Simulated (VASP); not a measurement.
# PtSe2 in VASP: further runs

Runs on PtSe2. Level: PBE+D3(BJ). Tasks: single point.

Everything below comes from runs of VASP 6.6.1. Logs are shortened: lines on timing, memory, paths and dates and some standing lists are left out, and cuts for length are marked.

### Step 1. The cell of the first run

The cell holds a slab with vacuum, 3 atoms: a = 3.706 Å, b = 3.706 Å, c = 19.650 Å, α = 90.00°, β = 90.00°, γ = 120.00°.

### Step 2. Single point, PBE+D3(BJ)

The input, INCAR:

```
ALGO     = Normal         # electronic algorithm
DIPOL    = 0.5 0.5 0.271
EDIFF    = 1E-6           # SCF threshold, eV
ENCUT    = 400            # plane-wave cutoff, eV
GGA      = PE             # functional
GGA_COMPAT= False        
IDIPOL   = 3            
ISIF     = 2              # what is computed and relaxed
ISMEAR   = 0              # smearing method
IVDW     = 12             # dispersion correction
LASPH    = True           # aspherical terms in the spheres
LCHARG   = False          # write CHGCAR
LDIPOL   = True         
LREAL    = False          # projectors in reciprocal space
LWAVE    = False          # write WAVECAR
NBANDS   = 18             # bands
NELM     = 120            # most SCF steps
NELMDL   = -8           
PREC     = Accurate       # precision mode
SIGMA    = 0.05           # smearing width, eV
```

The input, KPOINTS:

```
k-points
0
Gamma
  9 9 1
```

The input, POSCAR:

```
PtSe2
1.0
    3.7062872862      0.0000000000      0.0000000000
   -1.8531436431      3.2097389436      0.0000000000
    0.0000000000      0.0000000000     19.6499254144
Pt Se
1 2
Direct
    0.0000000000      0.0000000000      0.2709914972
    0.3333333333      0.6666666667      0.3384198807
    0.6666666667      0.3333333333      0.2035631136
```

Potentials or basis: VASP PAW PBE potentials, release 64 (Pt, Se).

Run with:

```bash
cat potpaw_PBE.64/Pt/POTCAR potpaw_PBE.64/Se/POTCAR > POTCAR
mpirun -np 1 vasp_std > vasp.out
```

OUTCAR:

```text
EDIFF = 1E-6
   ENCUT = 400
   GGA = PE
   ISIF = 2
   ISMEAR = 0
   IVDW = 12
   LASPH = True
   LREAL = False
   NELM = 120
   NELMDL = -8
   PREC = Accurate
 IVDW          = 12

 ion  position               nearest neighbor table
   1  0.000  0.000  0.271-   2 2.52   2 2.52   2 2.52   3 2.52   3 2.52   3 2.52
   2  0.333  0.667  0.338-   1 2.52   1 2.52   1 2.52
   3  0.667  0.333  0.204-   1 2.52   1 2.52   1 2.52

  LATTYP: Found a hexagonal cell.
 ALAT       =     3.7062872862
 C/A-ratio  =     5.3017815126

  Lattice vectors:

 A1 = (   3.7062872862,   0.0000000000,   0.0000000000)
 A2 = (  -1.8531436431,   3.2097389436,   0.0000000000)
 A3 = (   0.0000000000,   0.0000000000,  19.6499254144)

Analysis of symmetry for initial positions (statically):
=====================================================================
 Subroutine PRICEL returns:
 Original cell was already a primitive cell.

 Routine SETGRP: Setting up the symmetry group for a
 hexagonal supercell.

 Subroutine GETGRP returns: Found 12 space group operations
 (whereof  6 operations were pure point group operations)
 out of a pool of 24 trial point group operations.

The static configuration has the point symmetry C_3v.
 The point group associated with its full space group is D_3d.

Analysis of symmetry for dynamics (positions and initial velocities):
=====================================================================
 Subroutine PRICEL returns:
 Original cell was already a primitive cell.

 Routine SETGRP: Setting up the symmetry group for a
 hexagonal supercell.

 Subroutine GETGRP returns: Found 12 space group operations
 (whereof  6 operations were pure point group operations)
 out of a pool of 24 trial point group operations.

The dynamic configuration has the point symmetry C_3v.
 The point group associated with its full space group is D_3d.

 Subroutine INISYM returns: Found 12 space group operations
 (whereof  6 operations are pure point group operations),
 and found     1 'primitive' translations

----------------------------------------------------------------------------------------

                                     Primitive cell

  volume of cell :     233.7597

  direct lattice vectors                    reciprocal lattice vectors
     3.706287286  0.000000000  0.000000000     0.269811788  0.155775909  0.000000000
    -1.853143643  3.209738944  0.000000000     0.000000000  0.311551817  0.000000000
     0.000000000  0.000000000 19.649925414     0.000000000  0.000000000  0.050890778

  length of vectors
     3.706287286  3.706287286 19.649925414     0.311551817  0.311551817  0.050890778

  position of ions in fractional coordinates (direct lattice)
     0.000000000  0.000000000  0.270991497
     0.333333333  0.666666667  0.338419881
     0.666666667  0.333333333  0.203563114

  ion indices of the primitive-cell ions
   primitive index   ion index
                 1           1
                 2           2
                 3           3

----------------------------------------------------------------------------------------

 KPOINTS: k-points

Automatic generation of k-mesh.
 Grid dimensions read from file:
 generate k-points for:    9    9    1

 Generating k-lattice:

  Cartesian coordinates                     Fractional coordinates (reciprocal lattice)
     0.029979088  0.017308434  0.000000000     0.111111111 -0.000000000  0.000000000
     0.000000000  0.034616869  0.000000000     0.000000000  0.111111111  0.000000000
     0.000000000  0.000000000  0.050890778     0.000000000  0.000000000  1.000000000

  Length of vectors
     0.034616869  0.034616869  0.050890778

  Shift w.r.t. Gamma in fractional coordinates (k-lattice)
     0.000000000  0.000000000  0.000000000

 Subroutine IBZKPT returns following result:
 ===========================================

 Found     12 irreducible k-points:

 Following reciprocal coordinates:
            Coordinates               Weight
  0.000000  0.000000  0.000000      1.000000
  0.111111 -0.000000  0.000000      6.000000
  0.222222  0.000000  0.000000      6.000000
  0.333333 -0.000000  0.000000      6.000000
  0.444444  0.000000  0.000000      6.000000
  0.111111  0.111111  0.000000      6.000000
  0.222222  0.111111  0.000000     12.000000
  0.333333  0.111111  0.000000     12.000000
  0.444444  0.111111  0.000000      6.000000
  0.222222  0.222222  0.000000      6.000000
  0.333333  0.222222  0.000000     12.000000
  0.333333  0.333333  0.000000      2.000000
   k-points           NKPTS =     12   k-points in BZ     NKDIM =     12   number of bands    NBANDS=     18
   number of dos      NEDOS =    301   number of ions     NIONS =      3
   total plane-waves  NPLWV =  73728
   dimension x,y,z NGX =    24 NGY =   24 NGZ =  128
   dimension x,y,z NGXF=    48 NGYF=   48 NGZF=  256
   ions per type =               1   2
   NGX,Y,Z   is equivalent  to a cutoff of  10.77, 10.77, 10.83 a.u.
   NGXF,Y,Z  is equivalent  to a cutoff of  21.53, 21.53, 21.66 a.u.
 SYSTEM =  unknown system
   PREC   = accura    normal or accurate (medium, high low for compatibility)
   ISTART =      0    job   : 0-new  1-cont  2-samecut
   ICHARG =      2    charge: 1-file 2-atom 10-const
   ISPIN  =      1    spin polarized calculation?
   LNONCOLLINEAR =      F non collinear calculations
   LSORBIT =      F    spin-orbit coupling
   LASPH  =      T    aspherical Exc in radial PAW
   ENCUT  =  400.0 eV  29.40 Ry    5.42 a.u.   6.04  6.04 32.04*2*pi/ulx,y,z
   NELM   =    120;   NELMIN=  2; NELMDL= -8     # of ELM steps
   EDIFF  = 0.1E-05   stopping-criterion for ELM
   LREAL  =      F    real-space projection
[... 7 lines left out ...]
   TEBEG  =    0.0;   TEEND  =   0.0 temperature during run
   PSTRESS=    0.0 pullay stress
   NELECT =      22.0000    total number of electrons
   NUPDOWN=      -1.0000    fix difference up-down
   EMIN   =  10.00;   EMAX   =-10.00  energy-range for DOS
   EFERMI =   0.00;   METHOD = LEGACY
   ISMEAR =     0;   SIGMA  =   0.05  broadening in eV -4-tet -1-fermi 0-gaus
   EFERMI_NEDOS =   21; number of points for ismear=-14 and -15
   IALGO  =     38    algorithm
   IMIX   =      4    mixing-type and parameters
     AMIX     =   0.40;   BMIX     =  1.00
     AMIX_MAG =   1.60;   BMIX_MAG =  1.00
  volume/ion in A,a.u.               =      77.92       525.83
  Fermi-wavevector in a.u.,A,eV,Ry     =   0.744662  1.407207  7.544722  0.554521
  Thomas-Fermi vector in A             =   1.840066
   LORBIT       =      0    0 simple, 1 ext, 2 COOP (PROOUT), +10 PAW based schemes
   GGA     = PE    functional components
   LHFCALC =     F    Hartree Fock is set to
   AEXX    =    0.0000 exact exchange contribution
   IVDW    =    12    specifies the selected vdW correction
   LEPSILON=     F    determine dielectric tensor
   LRPA    =     F    only Hartree local field effects (RPA)
 non-spin polarized calculation
 Gauss-broadening in eV      SIGMA  =   0.05
  energy-cutoff  :      400.00
  volume of cell :      233.76
 maximum number of plane-waves:      4308
   NGX = 13   NGY = 13   NGZ = 65

 dipolmoment           0.000000      0.000000      0.000007 electrons x Angstroem

 number of electron      22.0000000 magnetization

 dipolmoment           0.000000      0.000000     -0.000005 electrons x Angstroem

 Free energy of the ion-electron system (eV)
  ---------------------------------------------------
  ext. energy  EPLUGINS =         0.00000000
  ---------------------------------------------------
  free energy    TOTEN  =       -14.28621101 eV

  energy without entropy =      -14.28621101  energy(sigma->0) =      -14.28621101

 E-fermi :  -2.4871     XC(G=0):  -3.4606

 val. band max:       -2.7641976295   @ k =   0.0000   0.0000   0.0000
 cond. band min:      -1.4131371716   @ k =   0.2222   0.0000   0.0000
 fundamental gap:      1.3510604579
 Fermi energy:        -2.4870663647

 k-point     1 :       0.0000    0.0000    0.0000
  band No.  band energies     occupation
      1     -16.8111      2.00000
      2     -15.0472      2.00000
      3      -7.9191      2.00000
      4      -7.8586      2.00000
      5      -7.8586      2.00000
      6      -5.6462      2.00000
[... 10 lines left out ...]
     17       2.9193      0.00000
     18       3.9484      0.00000

 k-point     2 :       0.1111   -0.0000    0.0000
  band No.  band energies     occupation
      1     -16.6787      2.00000
      2     -15.0531      2.00000
      3      -7.8877      2.00000
      4      -7.7828      2.00000
      5      -7.7808      2.00000
      6      -5.8415      2.00000
[... 10 lines left out ...]
     17       3.5176      0.00000
     18       4.1308      0.00000

 k-point     3 :       0.2222    0.0000    0.0000
  band No.  band energies     occupation
      1     -16.3123      2.00000
      2     -15.0716      2.00000
      3      -7.9025      2.00000
      4      -7.6001      2.00000
      5      -7.4443      2.00000
      6      -6.5368      2.00000
[... 10 lines left out ...]
     17       3.8321      0.00000
     18       4.7607      0.00000

 k-point     4 :       0.3333   -0.0000    0.0000
  band No.  band energies     occupation
      1     -15.8207      2.00000
      2     -15.1015      2.00000
      3      -8.1676      2.00000
      4      -7.4637      2.00000
      5      -7.3733      2.00000
      6      -6.6655      2.00000
[... 123 lines left out ...]
      4      -7.6517      2.00000
      5      -7.1457      2.00000
      6      -6.5369      2.00000
[... 10 lines left out ...]
     17       5.3091      0.00000
     18       5.5619      0.00000

 k-point    11 :       0.3333    0.2222    0.0000
  band No.  band energies     occupation
      1     -15.2616      2.00000
      2     -15.1385      2.00000
      3      -8.3656      2.00000
      4      -7.6388      2.00000
      5      -7.1168      2.00000
      6      -6.3738      2.00000
[... 10 lines left out ...]
     17       5.7304      0.00000
     18       6.1725      0.00000

 k-point    12 :       0.3333    0.3333    0.0000
  band No.  band energies     occupation
      1     -15.1463      2.00000
      2     -15.1463      2.00000
      3      -8.0497      2.00000
      4      -7.6748      2.00000
      5      -7.6748      2.00000
      6      -6.2426      2.00000
[... 10 lines left out ...]
     17       6.0118      0.00000
     18       6.2465      0.00000

------------------------ aborting loop because EDIFF is reached ----------------------------------------

 vacuum level on the upper side and lower side of the slab       (xc-potential included)        -0.212        -0.212

 Edisp (eV)   -0.89724

 E8    (eV) :    -0.4117

  FORCE on cell =-STRESS in cart. coord.  units (eV):
  Direction    XX          YY          ZZ          XY          YZ          ZX
  --------------------------------------------------------------------------------------
  -------------------------------------------------------------------------------------
  Total      -0.02090    -0.02090    -0.03262     0.00000    -0.00000     0.00000
  in kB      -0.14326    -0.14326    -0.22359     0.00000    -0.00000     0.00000
  external pressure =       -0.17 kB  Pullay stress =        0.00 kB

 VOLUME and BASIS-vectors are now :
 -----------------------------------------------------------------------------
  energy-cutoff  :      400.00
  volume of cell :      233.76
      direct lattice vectors                 reciprocal lattice vectors
     3.706287286  0.000000000  0.000000000     0.269811788  0.155775909  0.000000000
    -1.853143643  3.209738944  0.000000000     0.000000000  0.311551817  0.000000000
     0.000000000  0.000000000 19.649925414     0.000000000  0.000000000  0.050890778

 POSITION                                       TOTAL-FORCE (eV/Angst)
 -----------------------------------------------------------------------------------
      0.00000      0.00000      5.32496        -0.000000      0.000000     -0.000000
     -0.00000      2.13983      6.64993         0.000000     -0.000000     -0.000356
      1.85314      1.06991      4.00000         0.000000      0.000000      0.000356
 -----------------------------------------------------------------------------------
    total drift:                                0.000000     -0.000000     -0.000065

  FREE ENERGIE OF THE ION-ELECTRON SYSTEM (eV)
  ---------------------------------------------------
  free  energy   TOTEN  =       -15.1834485390 eV

  energy  without entropy=      -15.1834485390  energy(sigma->0) =      -15.18344854

 vacuum level on the upper side and lower side of the slab         2.696         2.695
```

Run time: 54 s. Hardware: 1 thread of Intel Xeon 8481C, shared host; peak memory 0.27 GiB.

What came out:

- Free energy: -15.1834 eV
- Band gap on the k mesh: 1.35 eV (least direct gap 1.58 eV)
- Dispersion energy per atom: -0.299 eV

Levels at points of the mesh, in eV from the valence-band top:
| k point | band 9 | band 10 | band 11 | band 12 | band 13 | band 14 |
| --- | --- | --- | --- | --- | --- | --- |
| (0.00, 0.00, 0.00) | -0.68 | 0.00 | 0.00 | 2.96 | 2.96 | 4.50 |

Caveat: spin-orbit coupling is left out, which moves the levels of the heavy elements.

### Step 3. Single point, PBE+D3(BJ)

This run uses another cell than the first one.

Changes to INCAR since step 2:

```diff
@@ -1,3 +1,3 @@
 ALGO     = Normal         # electronic algorithm
-DIPOL    = 0.5 0.5 0.271
+DIPOL    = 0.5 0.5 0.255
 EDIFF    = 1E-6           # SCF threshold, eV
```

KPOINTS is that of step 2.

The input, POSCAR:

```
PtSe2
1.0
    3.7062873557      0.0000000000      0.0000000000
   -1.8531436778      3.2097390037      0.0000000000
    0.0000000000      0.0000000000     22.7998504960
Pt Se
1 2
Direct
    0.0000000000      0.0000000000      0.2554824921
    0.3333333333      0.6666666667      0.3135952689
    0.6666666667      0.3333333333      0.1973697152
```

Potentials or basis: VASP PAW PBE potentials, release 64 (Pt, Se).

Run with:

```bash
cat potpaw_PBE.64/Pt/POTCAR potpaw_PBE.64/Se/POTCAR > POTCAR
mpirun -np 1 vasp_std > vasp.out
```

Run time: 85 s. Hardware: 1 thread of Intel Xeon (Emerald Rapids), shared host; peak memory 0.28 GiB.

Results (log left out):

| Item | Value |
| --- | --- |
| Free energy | -15.1830 eV |
| Band gap on the k mesh | 1.35 eV (least direct gap 1.58 eV) |
| Dispersion energy per atom | -0.299 eV |

Levels at points of the mesh, in eV from the valence-band top:
```csv
k point,band 8,band 9,band 10,band 11,band 12,band 13,band 14,band 15
"(0.00, 0.00, 0.00)",-1.31,-0.68,0.00,0.00,2.96,2.96,4.50,5.21
```

Caveat: spin-orbit coupling is left out, which moves the levels of the heavy elements.

### Step 4. Single point, PBE+D3(BJ)

This run uses another cell than the first one.

The input, INCAR:

```
SYSTEM = PtSe2
  ALGO = Normal
  DIPOL = 0.5 0.5 0.255
  EDIFF = 1E-6
  ENCUT = 400
  GGA = PE
  GGA_COMPAT = .False.
  IDIPOL = 3
  ISIF = 2
  ISMEAR = 0
  IVDW = 12
  LASPH = .True.
  LCHARG = .False.
  LDIPOL = .True.
  LREAL = .False.
  LWAVE = .False.
  NBANDS = 18
  NELM = 120
  NELMDL = -8
  PREC = Accurate
  SIGMA = 0.05
```

The input, KPOINTS:

```
k-points
0
Gamma
  9 9 1
  0 0 0
```

The input, POSCAR:

```
PtSe2
1.0
    3.7062873717      0.0000000000      0.0000000000
   -1.8531436858      3.2097390176      0.0000000000
    0.0000000000      0.0000000000     22.7998504192
Pt Se
1 2
Direct
    0.0000000000      0.0000000000      0.2554824921
    0.3333333333      0.6666666667      0.3135952683
    0.6666666667      0.3333333333      0.1973697159
```

Run with:

```bash
cat potpaw_PBE.64/Pt/POTCAR potpaw_PBE.64/Se/POTCAR > POTCAR
mpirun -np 1 vasp_std > vasp.out
```

Wall time 76 s (1 thread of Intel Xeon 8481C, shared host); peak memory 0.28 GiB.

It converged, with:

| Item | Value |
| --- | --- |
| Free energy | -15.1830 eV |
| Band gap on the k mesh | 1.35 eV (least direct gap 1.58 eV) |
| Dispersion energy per atom | -0.299 eV |

Levels at points of the mesh, in eV from the valence-band top:
```tsv
k point	band 7	band 8	band 9	band 10	band 11	band 12	band 13	band 14	band 15	band 16
(0.00, 0.00, 0.00)	-2.88	-1.31	-0.68	0.00	0.00	2.96	2.96	4.50	5.21	5.59
```

Caveat: spin-orbit coupling is left out, which moves the levels of the heavy elements.

### Step 5. Single point, PBE+D3(BJ)

This run uses another cell than the first one.

The input, INCAR:

```
PREC = Accurate ; ENCUT = 400
EDIFF = 1E-6 ; ISMEAR = 0
SIGMA = 0.02 ; LREAL = F
LASPH = T ; NELM = 120
ALGO = Normal ; ISIF = 2
LWAVE = F ; LCHARG = F
LDIPOL = T ; IDIPOL = 3
DIPOL = 0.5 0.5 0.500 ; GGA = PE
IVDW = 12 ; NBANDS = 18
GGA_COMPAT = F ; NELMDL = -8
```

The input, KPOINTS:

```
regular mesh
0
Gamma
  9 9 1
```

The input, POSCAR:

```
PtSe2
1.0
    3.7062873717      0.0000000000      0.0000000000
   -1.8531436858      3.2097390176      0.0000000000
    0.0000000000      0.0000000000     32.0000000000
Pt Se
1 2
Direct
    0.0000000000      0.0000000000      0.5000000000
    0.3333333333      0.6666666667      0.5414050814
    0.6666666667      0.3333333333      0.4585949186
```

Run with:

```bash
cat potpaw_PBE.64/Pt/POTCAR potpaw_PBE.64/Se/POTCAR > POTCAR
mpirun -np 1 vasp_std > vasp.out
```

Run time: 59 s. Hardware: 1 thread of Intel Xeon 8481C, shared host; peak memory 0.34 GiB.

It converged, with:

```yaml
Free_energy: -15.1827 eV
Band_gap_on_the_k_mesh: 1.35 eV (least direct gap 1.58 eV)
Dispersion_energy_per_atom: -0.299 eV
```

Levels at points of the mesh, in eV from the valence-band top:
```csv
k point,band 8,band 9,band 10,band 11,band 12,band 13,band 14,band 15
"(0.00, 0.00, 0.00)",-1.31,-0.68,0.00,0.00,2.96,2.96,4.51,5.20
```

Caveat: spin-orbit coupling is left out, which moves the levels of the heavy elements.

### Step 6. Single point, PBE+D3(BJ)

This run uses another cell than the first one.

The input, INCAR:

```
SYSTEM = PtSe2
PREC     = Accurate       ! precision mode
ENCUT    = 400            ! plane-wave cutoff, eV
EDIFF    = 1E-6           ! SCF threshold, eV
ISMEAR   = 0              ! smearing method
SIGMA    = 0.02           ! smearing width, eV
LREAL    = .False.        ! projectors in reciprocal space
LASPH    = .True.         ! aspherical terms in the spheres
NELM     = 120            ! most SCF steps
ALGO     = Normal         ! electronic algorithm
ISIF     = 2              ! what is computed and relaxed
LWAVE    = .False.        ! write WAVECAR
LCHARG   = .False.        ! write CHGCAR
LDIPOL   = .True.       
IDIPOL   = 3            
DIPOL    = 0.5 0.5 0.500
GGA      = PE             ! functional
IVDW     = 12             ! dispersion correction
NBANDS   = 18             ! bands
GGA_COMPAT= .False.      
NELMDL   = -8
```

The input, KPOINTS:

```
Automatic mesh
0
Gamma
  9 9 1
  0 0 0
```

POSCAR is that of step 5.

Potentials or basis: VASP PAW PBE potentials, release 64 (Pt, Se).

Run with:

```bash
cat potpaw_PBE.64/Pt/POTCAR potpaw_PBE.64/Se/POTCAR > POTCAR
mpirun -np 1 vasp_std > vasp.out
```

It took 92 s on 1 thread of Intel Xeon 8481C, shared host; peak memory 0.34 GiB.

It converged, with:

* Free energy: -15.1827 eV
* Band gap on the k mesh: 1.35 eV (least direct gap 1.58 eV)
* Dispersion energy per atom: -0.299 eV

Levels at points of the mesh, in eV from the valence-band top:
| k point | band 9 | band 10 | band 11 | band 12 | band 13 | band 14 |
| --- | --- | --- | --- | --- | --- | --- |
| (0.00, 0.00, 0.00) | -0.68 | 0.00 | 0.00 | 2.96 | 2.96 | 4.51 |

Caveat: spin-orbit coupling is left out, which moves the levels of the heavy elements.

### Step 7. Overview

```tsv
cell	smearing	gap on the mesh (eV)
a = 3.706, b = 3.706, c = 19.650 Å, angles 90.0, 90.0, 120.0°, 3 atoms	gaussian 0.05 eV	1.35
a = 3.706, b = 3.706, c = 22.800 Å, angles 90.0, 90.0, 120.0°, 3 atoms	gaussian 0.05 eV	1.35
a = 3.706, b = 3.706, c = 32.000 Å, angles 90.0, 90.0, 120.0°, 3 atoms	gaussian 0.02 eV	1.35
```

Alike in all rows: task single point; level PBE+D3(BJ); potentials or basis VASP PAW PBE potentials, release 64 (Pt, Se); no spin polarisation; k mesh 9 × 9 × 1; cutoff (eV) 400.

Caveats: spin-orbit coupling is left out, which moves the levels of the heavy elements.

Total energies depend on the potentials used, so only differences within one code and one set of settings carry meaning.
